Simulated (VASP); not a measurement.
# Zn2Cl (P6_3/mmc) in VASP: single point with PBE

Aim: the single point of Zn2Cl with PBE.

All numbers are computed with VASP 6.6.1; they aren't measurements. Logs are shortened: lines on timing, memory, paths and dates and some standing lists are left out, and cuts for length are marked.

## 1. The cell of the first run

It takes space group P6_3/mmc (No. 194, hexagonal). Conventional cell: a = 5.422 Å, b = 5.422 Å, c = 5.232 Å, α = 90.00°, β = 90.00°, γ = 120.00°. Zn (site symmetry -6m2) has 5 Cl at 2.62 to 3.13 Å and 3 Zn at 3.13 Å within 3.5 Å. Zn (site symmetry -6m2) has 5 Zn at 2.62 to 3.13 Å and 3 Cl at 3.13 Å within 3.5 Å. Within 3.5 Å of Cl (site symmetry -6m2) lie 8 Zn at 2.62 to 3.13 Å.

The cell was generated, and may not be a known phase.

## 2. Single point, PBE

The input, INCAR:

```
PREC     = Accurate       # precision mode
ENCUT    = 500            # plane-wave cutoff, eV
EDIFF    = 1E-6           # SCF threshold, eV
ISMEAR   = 0              # smearing method
SIGMA    = 0.2            # smearing width, eV
LREAL    = F              # projectors in reciprocal space
LASPH    = T              # aspherical terms in the spheres
NELM     = 120            # most SCF steps
ALGO     = Normal         # electronic algorithm
ISIF     = 2              # what is computed and relaxed
LWAVE    = F              # write WAVECAR
LCHARG   = F              # write CHGCAR
GGA      = PE             # functional
NBANDS   = 40             # bands
GGA_COMPAT= F
```

The input, KPOINTS:

```
regular mesh
0
Gamma
  4 4 3
```

The input, POSCAR:

```
Zn2Cl
1.0
    5.4223862135      0.0000000000      0.0000000000
   -2.7111931068      4.6959242100      0.0000000000
    0.0000000000      0.0000000000      5.2317259647
Zn Cl
4 2
Direct
    0.3333333333      0.6666666667      0.2500000000
    0.6666666667      0.3333333333      0.7500000000
    0.0000000000      0.0000000000      0.2500000000
    0.0000000000      0.0000000000      0.7500000000
    0.3333333333      0.6666666667      0.7500000000
    0.6666666667      0.3333333333      0.2500000000
```

Potentials or basis: VASP PAW PBE potentials, release 64 (Zn, Cl).

Run with:

```bash
$ cat potpaw_PBE.64/Zn/POTCAR potpaw_PBE.64/Cl/POTCAR > POTCAR
$ mpirun -np 1 vasp_std > vasp.out
```

OUTCAR:

```text
PREC = Accurate
   ENCUT = 500
   EDIFF = 1E-6
   ISMEAR = 0
   LREAL = F
   LASPH = T
   NELM = 120
   ISIF = 2
   GGA = PE

 ion  position               nearest neighbor table
   1  0.333  0.667  0.250-   5 2.62   5 2.62
   2  0.667  0.333  0.750-   6 2.62   6 2.62
   3  0.000  0.000  0.250-   4 2.62   4 2.62
   4  0.000  0.000  0.750-   3 2.62   3 2.62
   5  0.333  0.667  0.750-   1 2.62   1 2.62
   6  0.667  0.333  0.250-   2 2.62   2 2.62

  LATTYP: Found a hexagonal cell.
 ALAT       =     5.4223862135
 C/A-ratio  =     0.9648383126

  Lattice vectors:

 A1 = (   5.4223862135,   0.0000000000,   0.0000000000)
 A2 = (  -2.7111931068,   4.6959242100,   0.0000000000)
 A3 = (   0.0000000000,   0.0000000000,   5.2317259647)

Analysis of symmetry for initial positions (statically):
=====================================================================
 Subroutine PRICEL returns:
 Original cell was already a primitive cell.

 Routine SETGRP: Setting up the symmetry group for a
 hexagonal supercell.

 Subroutine GETGRP returns: Found 24 space group operations
 (whereof 12 operations were pure point group operations)
 out of a pool of 24 trial point group operations.

The static configuration has the point symmetry D_3d.
 The point group associated with its full space group is D_6h.

Analysis of symmetry for dynamics (positions and initial velocities):
=====================================================================
 Subroutine PRICEL returns:
 Original cell was already a primitive cell.

 Routine SETGRP: Setting up the symmetry group for a
 hexagonal supercell.

 Subroutine GETGRP returns: Found 24 space group operations
 (whereof 12 operations were pure point group operations)
 out of a pool of 24 trial point group operations.

The dynamic configuration has the point symmetry D_3d.
 The point group associated with its full space group is D_6h.

 Subroutine INISYM returns: Found 24 space group operations
 (whereof 12 operations are pure point group operations),
 and found     1 'primitive' translations

----------------------------------------------------------------------------------------

                                     Primitive cell

  volume of cell :     133.2160

  direct lattice vectors                    reciprocal lattice vectors
     5.422386214  0.000000000  0.000000000     0.184420652  0.106475313  0.000000000
    -2.711193107  4.695924210  0.000000000     0.000000000  0.212950626  0.000000000
     0.000000000  0.000000000  5.231725965     0.000000000  0.000000000  0.191141510

  length of vectors
     5.422386214  5.422386214  5.231725965     0.212950626  0.212950626  0.191141510

  position of ions in fractional coordinates (direct lattice)
     0.333333333  0.666666667  0.250000000
     0.666666667  0.333333333  0.750000000
     0.000000000  0.000000000  0.250000000
     0.000000000  0.000000000  0.750000000
     0.333333333  0.666666667  0.750000000
     0.666666667  0.333333333  0.250000000

  ion indices of the primitive-cell ions
   primitive index   ion index
                 1           1
                 2           2
                 3           3
                 4           4
                 5           5
                 6           6

----------------------------------------------------------------------------------------

 KPOINTS: regular mesh

Automatic generation of k-mesh.
 Grid dimensions read from file:
 generate k-points for:    4    4    3

 Generating k-lattice:

  Cartesian coordinates                     Fractional coordinates (reciprocal lattice)
     0.046105163  0.026618828  0.000000000     0.250000000 -0.000000000  0.000000000
     0.000000000  0.053237656  0.000000000     0.000000000  0.250000000  0.000000000
     0.000000000  0.000000000  0.063713837     0.000000000  0.000000000  0.333333333

  Length of vectors
     0.053237656  0.053237656  0.063713837

  Shift w.r.t. Gamma in fractional coordinates (k-lattice)
     0.000000000  0.000000000  0.000000000

 Subroutine IBZKPT returns following result:
 ===========================================

 Found      8 irreducible k-points:

 Following reciprocal coordinates:
            Coordinates               Weight
  0.000000  0.000000  0.000000      1.000000
  0.250000 -0.000000  0.000000      6.000000
  0.500000 -0.000000  0.000000      3.000000
  0.250000  0.250000  0.000000      6.000000
  0.000000  0.000000  0.333333      2.000000
  0.250000 -0.000000  0.333333     12.000000
  0.500000 -0.000000  0.333333      6.000000
  0.250000  0.250000  0.333333     12.000000
   k-points           NKPTS =      8   k-points in BZ     NKDIM =      8   number of bands    NBANDS=     40
   number of dos      NEDOS =    301   number of ions     NIONS =      6
   total plane-waves  NPLWV =  64000
   dimension x,y,z NGX =    40 NGY =   40 NGZ =   40
   dimension x,y,z NGXF=    80 NGYF=   80 NGZF=   80
   ions per type =               4   2
   NGX,Y,Z   is equivalent  to a cutoff of  12.26, 12.26, 12.71 a.u.
   NGXF,Y,Z  is equivalent  to a cutoff of  24.53, 24.53, 25.42 a.u.
 SYSTEM =  unknown system
   PREC   = accura    normal or accurate (medium, high low for compatibility)
   ISTART =      0    job   : 0-new  1-cont  2-samecut
   ICHARG =      2    charge: 1-file 2-atom 10-const
   ISPIN  =      1    spin polarized calculation?
   LNONCOLLINEAR =      F non collinear calculations
   LSORBIT =      F    spin-orbit coupling
   LASPH  =      T    aspherical Exc in radial PAW
   ENCUT  =  500.0 eV  36.75 Ry    6.06 a.u.   9.89  9.89  9.54*2*pi/ulx,y,z
   NELM   =    120;   NELMIN=  2; NELMDL= -5     # of ELM steps
   EDIFF  = 0.1E-05   stopping-criterion for ELM
   LREAL  =      F    real-space projection
   EDIFFG = 0.1E-04   stopping-criterion for IOM
   NSW    =      0    number of steps for IOM
   IBRION =     -1    ionic relax: 0-MD 1-quasi-New 2-CG
   NFREE  =      0    steps in history (QN), initial steepest desc. (CG)
   ISIF   =      2    stress and relaxation
   ISYM   =      2    0-nonsym 1-usesym 2-fastsym
   POTIM  = 0.5000    time-step for ionic-motion
   TEBEG  =    0.0;   TEEND  =   0.0 temperature during run
   PSTRESS=    0.0 pullay stress
   NELECT =      62.0000    total number of electrons
   NUPDOWN=      -1.0000    fix difference up-down
   EMIN   =  10.00;   EMAX   =-10.00  energy-range for DOS
   EFERMI =   0.00;   METHOD = LEGACY
   ISMEAR =     0;   SIGMA  =   0.20  broadening in eV -4-tet -1-fermi 0-gaus
   EFERMI_NEDOS =   21; number of points for ismear=-14 and -15
   IALGO  =     38    algorithm
   IMIX   =      4    mixing-type and parameters
     AMIX     =   0.40;   BMIX     =  1.00
     AMIX_MAG =   1.60;   BMIX_MAG =  1.00
  volume/ion in A,a.u.               =      22.20       149.83
  Fermi-wavevector in a.u.,A,eV,Ry     =   1.268683  2.397464 21.899357  1.609557
  Thomas-Fermi vector in A             =   2.401765
   LORBIT       =      0    0 simple, 1 ext, 2 COOP (PROOUT), +10 PAW based schemes
   GGA     = PE    functional components
   LHFCALC =     F    Hartree Fock is set to
   AEXX    =    0.0000 exact exchange contribution
   IVDW    =     0    specifies the selected vdW correction
   LEPSILON=     F    determine dielectric tensor
   LRPA    =     F    only Hartree local field effects (RPA)
 non-spin polarized calculation
 Gauss-broadening in eV      SIGMA  =   0.20
  energy-cutoff  :      500.00
  volume of cell :      133.22
 maximum number of plane-waves:      3396
 NGX is ok and might be reduce to    40

 number of electron      61.9999996 magnetization

 Free energy of the ion-electron system (eV)
  ---------------------------------------------------
  ext. energy  EPLUGINS =         0.00000000
  ---------------------------------------------------
  free energy    TOTEN  =        -8.01383297 eV

  energy without entropy =       -7.91600033  energy(sigma->0) =       -7.96491665

 E-fermi :   2.0146     XC(G=0):  -9.4282

 val. band max:        1.9300543294   @ k =   0.2500  -0.0000   0.3333
 cond. band min:       2.0620432379   @ k =   0.2500  -0.0000   0.3333
 fundamental gap:      0.1319889085
 Fermi energy:         2.0146387347

 k-point     1 :       0.0000    0.0000    0.0000
  band No.  band energies     occupation
      1     -14.1218      2.00000
      2     -13.7975      2.00000
      3      -5.7389      2.00000
      4      -5.3390      2.00000
      5      -5.3390      2.00000
      6      -5.1989      2.00000
[... 32 lines left out ...]
     39       8.8791      0.00000
     40       9.5810      0.00000

 k-point     2 :       0.2500   -0.0000    0.0000
  band No.  band energies     occupation
      1     -14.0707      2.00000
      2     -13.8303      2.00000
      3      -5.7416      2.00000
      4      -5.3516      2.00000
      5      -5.3448      2.00000
      6      -5.2093      2.00000
[... 32 lines left out ...]
     39       8.1602      0.00000
     40       8.2881      0.00000

 k-point     3 :       0.5000   -0.0000    0.0000
  band No.  band energies     occupation
      1     -13.9928      2.00000
      2     -13.8896      2.00000
      3      -5.7445      2.00000
      4      -5.3646      2.00000
      5      -5.3504      2.00000
      6      -5.1914      2.00000
[... 32 lines left out ...]
     39       7.9772      0.00000
     40       8.2989      0.00000

 k-point     4 :       0.2500    0.2500    0.0000
  band No.  band energies     occupation
      1     -13.9943      2.00000
      2     -13.8881      2.00000
      3      -5.7441      2.00000
      4      -5.3611      2.00000
      5      -5.3543      2.00000
      6      -5.1875      2.00000
[... 32 lines left out ...]
     39       7.9919      0.00000
     40       8.1342      0.00000

 k-point     5 :       0.0000    0.0000    0.3333
  band No.  band energies     occupation
      1     -14.0124      2.00000
      2     -13.8475      2.00000
      3      -5.4512      2.00000
      4      -5.2389      2.00000
      5      -5.2389      2.00000
      6      -5.1665      2.00000
[... 32 lines left out ...]
     39       8.5405      0.00000
     40       8.5405      0.00000

 k-point     6 :       0.2500   -0.0000    0.3333
  band No.  band energies     occupation
      1     -13.9801      2.00000
      2     -13.8578      2.00000
      3      -5.4488      2.00000
      4      -5.2720      2.00000
      5      -5.2399      2.00000
      6      -5.2010      2.00000
[... 32 lines left out ...]
     39       7.9385      0.00000
     40       8.2790      0.00000

 k-point     7 :       0.5000   -0.0000    0.3333
  band No.  band energies     occupation
      1     -13.9341      2.00000
      2     -13.8815      2.00000
      3      -5.4463      2.00000
      4      -5.3174      2.00000
      5      -5.2418      2.00000
      6      -5.1704      2.00000
[... 32 lines left out ...]
     39       7.9120      0.00000
     40       7.9839      0.00000

 k-point     8 :       0.2500    0.2500    0.3333
  band No.  band energies     occupation
      1     -13.9349      2.00000
      2     -13.8808      2.00000
      3      -5.4459      2.00000
      4      -5.2999      2.00000
      5      -5.2768      2.00000
      6      -5.1691      2.00000
[... 32 lines left out ...]
     39       7.3038      0.00000
     40       7.8694      0.00000

------------------------ aborting loop because EDIFF is reached ----------------------------------------

  FORCE on cell =-STRESS in cart. coord.  units (eV):
  Direction    XX          YY          ZZ          XY          YZ          ZX
  --------------------------------------------------------------------------------------
  -------------------------------------------------------------------------------------
  Total        0.4532665      0.4532665     -0.3383083     -0.0000000      0.0000000      0.0000000
  in kB        5.4513957      5.4513957     -4.0688036     -0.0000000      0.0000000      0.0000000
  external PRESSURE =       2.2779959 kB  Pullay stress =       0.0000000 kB

 VOLUME and BASIS-vectors are now :
 -----------------------------------------------------------------------------
  energy-cutoff  :      500.00
  volume of cell :      133.22
      direct lattice vectors                 reciprocal lattice vectors
     5.422386214  0.000000000  0.000000000     0.184420652  0.106475313  0.000000000
    -2.711193107  4.695924210  0.000000000     0.000000000  0.212950626  0.000000000
     0.000000000  0.000000000  5.231725965     0.000000000  0.000000000  0.191141510

 POSITION                                       TOTAL-FORCE (eV/Angst)
 -----------------------------------------------------------------------------------
     -0.00000      3.13062      1.30793         0.000000      0.000000      0.000000
      2.71119      1.56531      3.92379         0.000000     -0.000000      0.000000
      0.00000      0.00000      1.30793        -0.000000     -0.000000     -0.000000
      0.00000      0.00000      3.92379        -0.000000      0.000000      0.000000
     -0.00000      3.13062      3.92379        -0.000000      0.000000      0.000000
      2.71119      1.56531      1.30793         0.000000     -0.000000      0.000000
 -----------------------------------------------------------------------------------
    total drift:                                0.000000     -0.000000      0.000000

  FREE ENERGIE OF THE ION-ELECTRON SYSTEM (eV)
  ---------------------------------------------------
  free  energy   TOTEN  =        -8.0138329673 eV

  energy  without entropy=       -7.9160003253  energy(sigma->0) =       -7.96491665
```

Wall time 76 s (1 thread of Intel Xeon 8481C, shared host); peak memory 0.25 GiB.

Results:

```
Free energy            : -8.0138 eV
Pressure               : 0.2 GPa
Band gap on the k mesh : zero (bands 31 and 32 overlap by 0.51 eV)
```

Stress tensor (GPa, compression positive):
```
 0.55  0.00  0.00
 0.00  0.55  0.00
 0.00  0.00 -0.41
```

Caveat: the k points lie up to 0.40 Å⁻¹ apart, too coarse for converged energies and pressures of a metal.

The gap in the log of VASP goes by the Fermi energy; the results here count the filled bands.